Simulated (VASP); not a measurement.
Crystal: La2SnO.

```
La Sn O
1.0
     4.48246    0.00000    0.00000
     0.00000    4.48246    0.00000
     0.00000    0.00000    4.37464
La Sn O
2 1 1
Direct
  0.50000 0.00000 0.50000
  0.00000 0.50000 0.50000
  0.00000 0.00000 0.00000
  0.50000 0.50000 0.00000
```

The cell was generated, and may not be a known phase.

| Item | Value |
| --- | --- |
| Program | VASP 6.6.1 |
| Task | relaxation of cell and atoms |
| Functional | PBE |
| Potentials or basis | VASP PAW PBE potentials, release 64 (La, Sn_d, O) |
| Cutoff | 600 eV |
| k mesh | 3 × 3 × 3 |
| Occupations | gaussian, width 0.15 eV |
| Spin | no spin polarisation |

At the start: pressure 8.5 GPa; volume 21.97 Å³/atom.

**Question.** How do energy, volume and symmetry change on relaxing?

**Answer.** Over 10 steps the energy falls by 593.5 meV/atom and the volume is 24.89 Å³/atom (+13.3 %); space group P4/mmm (No. 123, to 0.1 Å) before and after.

Step by step:
```
step  energy change (eV)  largest force (eV/Å)  pressure (GPa)  volume (Å³)
   1              0.0000                0.0000            8.47        87.90
   2             -0.8230                0.0000           -1.53       103.27
   3             -0.9232                0.0000           -5.61       114.27
   4             -1.4385                0.0000           -6.49       116.73
   5             -1.6524                0.0000           -7.30       117.72
   6             -1.7688                0.0000           -8.29       118.50
   7             -1.7967                0.0000           -7.74       118.24
   8             -2.3392                0.0000           -2.45       103.67
   9             -2.3735                0.0000           -0.39        99.96
  10             -2.3738                0.0000           -0.14        99.55
```

Final structure:
```
La Sn O
1.0
     5.41626    0.00000    0.00000
     0.00000    5.41626    0.00000
     0.00000    0.00000    3.39346
La Sn O
2 1 1
Direct
  0.50000 0.00000 0.50000
  0.00000 0.50000 0.50000
  0.00000 0.00000 0.00000
  0.50000 0.50000 0.00000
```

Caveat: the k points lie up to 0.62 Å⁻¹ apart in the final cell; a cell axis changed by over 15 % at a fixed basis, so the end point is rough.

Timing: the PBE cell relaxation behind this (4 atoms in its input) took 6.4 min (wall time) on one MPI rank of Intel Xeon (Emerald Rapids). Command: `mpirun -np 1 vasp_std > vasp.out`. The host was shared, so the time is rough.
